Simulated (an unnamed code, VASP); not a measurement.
## Two plane-wave programs on Ga3BSb2

```
Ga B Sb
1.0
     4.00908    0.00000    0.00000
     0.00000    4.00908    0.00000
     0.00000    0.00000    8.64397
Ga B Sb
3 1 2
Direct
  0.50000 0.50000 0.00000
  0.00000 0.00000 0.00000
  0.50000 0.50000 0.50000
  0.00000 0.00000 0.50000
  0.00000 0.50000 0.30259
  0.50000 0.00000 0.69741
```

Change from the starting cell: species swapped into the Li3MnAs2 type (P-4m2, No. 115).

Alike in both runs: functional PBE; k mesh 10 × 10 × 6; occupations gaussian, width 0.1 eV; no spin polarisation.

The unnamed code relaxed the structure, and its values are those at the end. VASP's run is a single point on that final structure, the one shown.

|  | VASP | unnamed code |
| --- | --- | --- |
| version | VASP 6.6.1 | unnamed code |
| potentials or method | VASP PAW PBE potentials, release 64 (Ga_d, B, Sb) | scalar-relativistic, plane waves, PAW |
| plane-wave cutoff (eV) | 520 | 420 |
| valence electrons in the cell | 52 | 72 |

```tsv
	VASP	unnamed code	unnamed code less VASP
gap on the k mesh at the Fermi level (eV)	none	none	-
pressure (GPa)	0.1	0.0	-0.09
rms of the force components (eV/Å)	0.012	0.002	-0.0102
```

A gap of «none» marks a metal or a gap that the smearing closes. VASP's potentials hold 52 valence electrons a cell and the unnamed code's 72, so a difference there can come from the potentials and not from the codes.

Spin-orbit coupling is off throughout.

How long it took:

- unnamed code: 99 s of wall time on 1 thread of an AMD EPYC 9R45 (Zen 5), started by `dft run input.yaml --threads 1 --pin off --max-ram 2560MiB --backend cpu --events-out ev --progress --plain --runs-dir out`.

Each time is that of a single run on a shared host, so it is rough. The unnamed code's time covers its whole relaxation, of 4 steps. The unnamed code was a development build. These times show the scale of the cost.
